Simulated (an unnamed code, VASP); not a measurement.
Two plane-wave programs on Ta2N

```xyz
3
Lattice="3.0784 0.0000 0.0000 -1.5392 2.6659 0.0000 0.0000 0.0000 4.8238" Properties=species:S:1:pos:R:3 pbc="T T T"
Ta    1.5392    0.8886    3.6003
Ta    0.0000    1.7773    1.2234
N     0.0000    0.0000    0.0000
```

Alike in both runs: functional PBEsol; k mesh 15 × 15 × 10; occupations gaussian, width 0.1 eV; no spin polarisation.

The unnamed code relaxed the structure, and its values are those at the end. VASP's run is a single point on that final structure, the one shown.

|  | VASP | unnamed code |
| --- | --- | --- |
| version | VASP 6.6.1 | unnamed code |
| potentials or method | VASP PAW PBE potentials, release 64 (Ta_pv, N) | scalar-relativistic, plane waves, PAW |
| plane-wave cutoff (eV) | 520 | 420 |
| valence electrons in the cell | 27 | 31 |

```tsv
	VASP	unnamed code	unnamed code less VASP
gap on the k mesh at the Fermi level (eV)	none	none	-
pressure (GPa)	0.6	0.0	-0.60
rms of the force components (eV/Å)	0.026	0.000	-0.0256
```

VASP's potentials were made for PBE, not for PBEsol, and the unnamed code warns of the same on its side. A gap of «none» marks a metal or a gap that the smearing closes. VASP's potentials hold 27 valence electrons a cell and the unnamed code's 31, so a difference there can come from the potentials and not from the codes.

Spin-orbit coupling is off throughout.

How long it took:

|  | unnamed code | VASP |
| --- | --- | --- |
| wall time | 14 s | not given |
| run on | 4 threads | 1 core |
| processor | Arm Neoverse V2 | Intel Xeon Platinum 8488C (Sapphire Rapids) |
| launch command | `dft run input.yaml --threads 4 --pin off --max-ram 10240MiB --backend cpu --events-out ev --progress --plain --runs-dir out` | `mpirun -np 1 vasp_std > vasp.out` |

Each time is that of a single run on a shared host, so it is rough. The unnamed code's time covers its whole relaxation, of 6 steps. The unnamed code was a development build. These times show the scale of the cost.
